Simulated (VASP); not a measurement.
Wanted: the native input for a VASP 6.6.1 run.

```yaml
Task: single point
Functional: PBE
Dispersion: D3(BJ)
Potentials_or_basis: VASP PAW PBE potentials, release 64 (Ga_d, Sb)
Cutoff: 400 eV
k_mesh: 9 × 9 × 1
Occupations: gaussian, width 0.01 eV
Spin: no spin polarisation
Dipole_correction: yes
Further_INCAR_settings: ALGO = Normal; EDIFF = 1e-06; NBANDS = 16; NELMDL = -8
```

The structure of GaSb lies in POSCAR:

```
GaSb
1.0
    4.3580000000      0.0000000000      0.0000000000
   -2.1790000000      3.7741387097      0.0000000000
    0.0000000000      0.0000000000     28.0000000000
Ga Sb
1 1
Direct
    0.3333333333      0.6666666667      0.5000000000
    0.6666666667      0.3333333333      0.5000000000
```

The input as run:

INCAR

```
ALGO = Normal ; DIPOL = 0.5 0.5 0.500
EDIFF = 1E-6 ; ENCUT = 400
GGA = PE ; GGA_COMPAT = False
IDIPOL = 3 ; ISIF = 2
ISMEAR = 0 ; IVDW = 12
LASPH = True ; LCHARG = True
LDIPOL = True ; LELF = True
LREAL = False ; LVACPOTAV = True
LVHAR = True ; LWAVE = False
NBANDS = 16 ; NELM = 120
NELMDL = -8 ; PREC = Accurate
SIGMA = 0.01
```

KPOINTS

```
k-points
0
Gamma
  9 9 1
```

Potentials or basis: VASP PAW PBE potentials, release 64 (Ga_d, Sb).

Command:

```sh
$ cat potpaw_PBE.64/Ga_d/POTCAR potpaw_PBE.64/Sb/POTCAR > POTCAR
$ mpirun -np 1 vasp_std > vasp.out
```

It gave:

```json
{"Band gap on the k mesh": "zero (bands 9 and 10 overlap by 0.30 eV)", "Dispersion energy per atom": "-0.142 eV", "Work function of the upper face": "4.91 eV", "Work function of the lower face": "4.91 eV"}
```

Caveat: spin-orbit coupling is left out, which moves the levels of the heavy elements.

Wall time 2.7 min on 1 thread of Intel Xeon 8259CL, on a shared host, peak memory 0.4 GiB.
